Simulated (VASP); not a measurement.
# Ga2SbP (P-4m2) in VASP: a series of runs

The runs below take Ga2SbP through single point, with PBE, r2SCAN.

Program: VASP 6.6.1. These are calculated values, not measurements. Logs are shortened: lines on timing, memory, paths and dates and some standing lists are left out, and cuts for length are marked.

## Step 1: The cell of the first run

The structure is tetragonal, space group P-4m2 (No. 115). The conventional cell has a = 4.064 Å, b = 4.064 Å, c = 5.803 Å, α = 90.00°, β = 90.00°, γ = 90.00°. P (site symmetry -4m2) has 4 Ga at 2.41 Å within 3.2 Å. Ga (site symmetry 2mm) has 2 P at 2.41 Å and 2 Sb at 2.59 Å within 3.2 Å. Sb (site symmetry -4m2) has 4 Ga at 2.59 Å within 3.4 Å.

## Step 2: Single point, PBE (biaxial xy strain -0.7%)

INCAR

```
ALGO = Normal ; EDIFF = 1E-6
ENCUT = 520 ; GGA = PE
ISIF = 2 ; ISMEAR = -1
LASPH = True ; LCHARG = True
LELF = True ; LREAL = False
LVHAR = True ; LWAVE = False
NBANDS = 26 ; NELM = 60
PREC = Accurate ; SIGMA = 0.02
```

KPOINTS

```
k-points
0
Gamma
  6 6 4
```

POSCAR

```
Ga2SbP
1.0
    4.0635642584      0.0000000000      0.0000000000
    0.0000000000      4.0635642584      0.0000000000
    0.0000000000      0.0000000000      5.8034925878
P Ga Sb
1 2 1
Direct
    0.0000000000      0.0000000000      0.0000000000
    0.0000000000      0.5000000000      0.7761964639
    0.5000000000      0.0000000000      0.2238035361
    0.5000000000      0.5000000000      0.5000000000
```

Potentials or basis: VASP PAW PBE potentials, release 64 (P, Ga_d, Sb).

Started as:

```console
cat potpaw_PBE.64/P/POTCAR potpaw_PBE.64/Ga_d/POTCAR potpaw_PBE.64/Sb/POTCAR > POTCAR
mpirun -np 1 vasp_std > vasp.out
```

OUTCAR:

```text
EDIFF = 1E-6
   ENCUT = 520
   GGA = PE
   ISIF = 2
   ISMEAR = -1
   LASPH = True
   LREAL = False
   NELM = 60
   PREC = Accurate

 ion  position               nearest neighbor table
   1  0.000  0.000  0.000-   2 2.41   3 2.41   2 2.41   3 2.41
   2  0.000  0.500  0.776-   1 2.41   1 2.41   4 2.59   4 2.59
   3  0.500  0.000  0.224-   1 2.41   1 2.41   4 2.59   4 2.59
   4  0.500  0.500  0.500-   2 2.59   3 2.59   3 2.59   2 2.59

  LATTYP: Found a simple tetragonal cell.
 ALAT       =     4.0635642584
 C/A-ratio  =     1.4281778800

  Lattice vectors:

 A1 = (   4.0635642584,   0.0000000000,   0.0000000000)
 A2 = (   0.0000000000,   4.0635642584,   0.0000000000)
 A3 = (   0.0000000000,   0.0000000000,   5.8034925878)

Analysis of symmetry for initial positions (statically):
=====================================================================
 Subroutine PRICEL returns:
 Original cell was already a primitive cell.

 Routine SETGRP: Setting up the symmetry group for a
 simple tetragonal supercell.

 Subroutine GETGRP returns: Found  8 space group operations
 (whereof  8 operations were pure point group operations)
 out of a pool of 16 trial point group operations.

The static configuration has the point symmetry D_2d.

Analysis of symmetry for dynamics (positions and initial velocities):
=====================================================================
 Subroutine PRICEL returns:
 Original cell was already a primitive cell.

 Routine SETGRP: Setting up the symmetry group for a
 simple tetragonal supercell.

 Subroutine GETGRP returns: Found  8 space group operations
 (whereof  8 operations were pure point group operations)
 out of a pool of 16 trial point group operations.

The dynamic configuration has the point symmetry D_2d.

 Subroutine INISYM returns: Found  8 space group operations
 (whereof  8 operations are pure point group operations),
 and found     1 'primitive' translations

----------------------------------------------------------------------------------------

                                     Primitive cell

  volume of cell :      95.8305

  direct lattice vectors                    reciprocal lattice vectors
     4.063564258  0.000000000  0.000000000     0.246089378  0.000000000  0.000000000
     0.000000000  4.063564258  0.000000000     0.000000000  0.246089378  0.000000000
     0.000000000  0.000000000  5.803492588     0.000000000  0.000000000  0.172310033

  length of vectors
     4.063564258  4.063564258  5.803492588     0.246089378  0.246089378  0.172310033

  position of ions in fractional coordinates (direct lattice)
     0.000000000  0.000000000  0.000000000
     0.000000000  0.500000000  0.776196464
     0.500000000  0.000000000  0.223803536
     0.500000000  0.500000000  0.500000000

  ion indices of the primitive-cell ions
   primitive index   ion index
                 1           1
                 2           2
                 3           3
                 4           4

----------------------------------------------------------------------------------------

 KPOINTS: k-points

Automatic generation of k-mesh.
 Grid dimensions read from file:
 generate k-points for:    6    6    4

 Generating k-lattice:

  Cartesian coordinates                     Fractional coordinates (reciprocal lattice)
     0.041014896  0.000000000  0.000000000     0.166666667  0.000000000  0.000000000
     0.000000000  0.041014896  0.000000000     0.000000000  0.166666667  0.000000000
     0.000000000  0.000000000  0.043077508     0.000000000  0.000000000  0.250000000

  Length of vectors
     0.041014896  0.041014896  0.043077508

  Shift w.r.t. Gamma in fractional coordinates (k-lattice)
     0.000000000  0.000000000  0.000000000

 Subroutine IBZKPT returns following result:
 ===========================================

 Found     30 irreducible k-points:

 Following reciprocal coordinates:
            Coordinates               Weight
  0.000000  0.000000  0.000000      1.000000
  0.166667  0.000000  0.000000      4.000000
  0.333333  0.000000  0.000000      4.000000
  0.500000  0.000000  0.000000      2.000000
  0.166667  0.166667  0.000000      4.000000
  0.333333  0.166667  0.000000      8.000000
[... 16 lines left out ...]
  0.333333  0.000000  0.500000      4.000000
  0.500000  0.000000  0.500000      2.000000
 [... further k-points ...]
   k-points           NKPTS =     30   k-points in BZ     NKDIM =     30   number of bands    NBANDS=     26
   number of dos      NEDOS =    301   number of ions     NIONS =      4
   total plane-waves  NPLWV =  43200
   dimension x,y,z NGX =    30 NGY =   30 NGZ =   48
   dimension x,y,z NGXF=    60 NGYF=   60 NGZF=   96
   ions per type =               1   2   1
   NGX,Y,Z   is equivalent  to a cutoff of  12.27, 12.27, 13.75 a.u.
   NGXF,Y,Z  is equivalent  to a cutoff of  24.55, 24.55, 27.50 a.u.
 SYSTEM =  unknown system
   PREC   = accura    normal or accurate (medium, high low for compatibility)
   ISTART =      0    job   : 0-new  1-cont  2-samecut
   ICHARG =      2    charge: 1-file 2-atom 10-const
   ISPIN  =      1    spin polarized calculation?
   LNONCOLLINEAR =      F non collinear calculations
   LSORBIT =      F    spin-orbit coupling
   LASPH  =      T    aspherical Exc in radial PAW
   ENCUT  =  520.0 eV  38.22 Ry    6.18 a.u.   7.56  7.56 10.79*2*pi/ulx,y,z
   NELM   =     60;   NELMIN=  2; NELMDL= -5     # of ELM steps
   EDIFF  = 0.1E-05   stopping-criterion for ELM
   LREAL  =      F    real-space projection
   EDIFFG = 0.1E-04   stopping-criterion for IOM
   NSW    =      0    number of steps for IOM
   IBRION =     -1    ionic relax: 0-MD 1-quasi-New 2-CG
   NFREE  =      0    steps in history (QN), initial steepest desc. (CG)
   ISIF   =      2    stress and relaxation
   ISYM   =      2    0-nonsym 1-usesym 2-fastsym
   POTIM  = 0.5000    time-step for ionic-motion
   TEBEG  =    0.0;   TEEND  =   0.0 temperature during run
   PSTRESS=    0.0 pullay stress
   NELECT =      36.0000    total number of electrons
   NUPDOWN=      -1.0000    fix difference up-down
   EMIN   =  10.00;   EMAX   =-10.00  energy-range for DOS
   EFERMI =   0.00;   METHOD = LEGACY
   ISMEAR =    -1;   SIGMA  =   0.02  broadening in eV -4-tet -1-fermi 0-gaus
   EFERMI_NEDOS =   21; number of points for ismear=-14 and -15
   IALGO  =     38    algorithm
   IMIX   =      4    mixing-type and parameters
     AMIX     =   0.40;   BMIX     =  1.00
     AMIX_MAG =   1.60;   BMIX_MAG =  1.00
  volume/ion in A,a.u.               =      23.96       161.67
  Fermi-wavevector in a.u.,A,eV,Ry     =   1.181248  2.232235 18.984847  1.395347
  Thomas-Fermi vector in A             =   2.317525
   LORBIT       =      0    0 simple, 1 ext, 2 COOP (PROOUT), +10 PAW based schemes
   GGA     = PE    functional components
   LHFCALC =     F    Hartree Fock is set to
   AEXX    =    0.0000 exact exchange contribution
   IVDW    =     0    specifies the selected vdW correction
   LEPSILON=     F    determine dielectric tensor
   LRPA    =     F    only Hartree local field effects (RPA)
 non-spin polarized calculation
  energy-cutoff  :      520.00
  volume of cell :       95.83
 maximum number of plane-waves:      2598
   NGX = 15   NGY = 15   NGZ = 21

 number of electron      36.0000033 magnetization

 Free energy of the ion-electron system (eV)
  ---------------------------------------------------
  ext. energy  EPLUGINS =         0.00000000
  ---------------------------------------------------
  free energy    TOTEN  =       -16.13615126 eV

  energy without entropy =      -16.13609883  energy(sigma->0) =      -16.13612505

 E-fermi :   5.2762     XC(G=0):  -9.5056

 val. band max:        5.1808597079   @ k =   0.0000   0.0000   0.0000
 cond. band min:       5.3571212536   @ k =   0.0000   0.0000   0.0000
 fundamental gap:      0.1762615458
 Fermi energy:         5.2761504934

 k-point     1 :       0.0000    0.0000    0.0000
  band No.  band energies     occupation
      1      -9.9950      2.00000
      2      -9.9206      2.00000
      3      -9.9206      2.00000
      4      -9.9144      2.00000
      5      -9.8753      2.00000
      6      -9.8753      2.00000
[... 18 lines left out ...]
     25      11.8522      0.00000
     26      13.9979      0.00000

 k-point     2 :       0.1667    0.0000    0.0000
  band No.  band energies     occupation
      1      -9.9906      2.00000
      2      -9.9292      2.00000
      3      -9.9178      2.00000
      4      -9.9105      2.00000
      5      -9.8807      2.00000
      6      -9.8787      2.00000
[... 18 lines left out ...]
     25      12.6115      0.00000
     26      12.8114      0.00000

 k-point     3 :       0.3333    0.0000    0.0000
  band No.  band energies     occupation
      1      -9.9838      2.00000
      2      -9.9455      2.00000
      3      -9.9102      2.00000
      4      -9.9058      2.00000
      5      -9.8871      2.00000
      6      -9.8861      2.00000
[... 18 lines left out ...]
     25      11.4269      0.00000
     26      11.9697      0.00000

 k-point     4 :       0.5000    0.0000    0.0000
  band No.  band energies     occupation
      1      -9.9816      2.00000
      2      -9.9534      2.00000
      3      -9.9051      2.00000
      4      -9.9028      2.00000
      5      -9.8950      2.00000
      6      -9.8866      2.00000
[... 18 lines left out ...]
     25      10.9530      0.00000
     26      11.1274      0.00000
[... 496 lines left out ...]
      1      -9.9773      2.00000
      2      -9.9394      2.00000
      3      -9.9089      2.00000
      4      -9.9081      2.00000
      5      -9.8912      2.00000
      6      -9.8909      2.00000
[... 18 lines left out ...]
     25      10.5477      0.00000
     26      10.8246      0.00000

 k-point    23 :       0.3333    0.0000    0.5000
  band No.  band energies     occupation
      1      -9.9794      2.00000
      2      -9.9500      2.00000
      3      -9.9080      2.00000
      4      -9.9079      2.00000
      5      -9.8953      2.00000
      6      -9.8912      2.00000
[... 18 lines left out ...]
     25      11.1819      0.00000
     26      12.6767      0.00000

 k-point    24 :       0.5000    0.0000    0.5000
  band No.  band energies     occupation
      1      -9.9823      2.00000
      2      -9.9562      2.00000
      3      -9.9078      2.00000
      4      -9.9069      2.00000
      5      -9.8975      2.00000
      6      -9.8898      2.00000
[... 18 lines left out ...]
     25      11.7982      0.00000
     26      12.5979      0.00000

 [... further k-points ...]

------------------------ aborting loop because EDIFF is reached ----------------------------------------

  FORCE on cell =-STRESS in cart. coord.  units (eV):
  Direction    XX          YY          ZZ          XY          YZ          ZX
  --------------------------------------------------------------------------------------
  -------------------------------------------------------------------------------------
  Total        1.9818762      1.9818762      1.7469903      0.0000000      0.0000000     -0.0000000
  in kB       33.1347278     33.1347278     29.2077020      0.0000000      0.0000000     -0.0000000
  external PRESSURE =      31.8257192 kB  Pullay stress =       0.0000000 kB

 VOLUME and BASIS-vectors are now :
 -----------------------------------------------------------------------------
  energy-cutoff  :      520.00
  volume of cell :       95.83
      direct lattice vectors                 reciprocal lattice vectors
     4.063564258  0.000000000  0.000000000     0.246089378  0.000000000  0.000000000
     0.000000000  4.063564258  0.000000000     0.000000000  0.246089378  0.000000000
     0.000000000  0.000000000  5.803492588     0.000000000  0.000000000  0.172310033

 POSITION                                       TOTAL-FORCE (eV/Angst)
 -----------------------------------------------------------------------------------
      0.00000      0.00000      0.00000         0.000000      0.000000      0.000000
      0.00000      2.03178      4.50465         0.000000      0.000000      0.069518
      2.03178      0.00000      1.29884        -0.000000      0.000000     -0.069518
      2.03178      2.03178      2.90175         0.000000     -0.000000      0.000000
 -----------------------------------------------------------------------------------
    total drift:                                0.000000     -0.000000      0.000000

  FREE ENERGIE OF THE ION-ELECTRON SYSTEM (eV)
  ---------------------------------------------------
  free  energy   TOTEN  =       -16.1361512614 eV

  energy  without entropy=      -16.1360988340  energy(sigma->0) =      -16.13612505
```

Wall time 1.8 min (1 thread of Intel Xeon 8259CL, shared host); peak memory 0.24 GiB.

Results:

* Free energy: -16.1362 eV
* Pressure: 3.2 GPa
* Largest force: 0.070 eV/Å
* Band gap on the k mesh: 0.18 eV

Forces on the atoms (eV/Å):
```
P    0.000  0.000  0.000
Ga   0.000  0.000  0.070
Ga   0.000  0.000 -0.070
Sb   0.000  0.000  0.000
```

Caveat: the cell differs from its parent crystal (biaxial xy strain -0.7%); the cell stands under pressure; semilocal functionals underestimate gaps, and a narrow one can read as zero; spin-orbit coupling is left out, which moves the levels of the heavy elements.

(Part 1 of 2 ends here.)
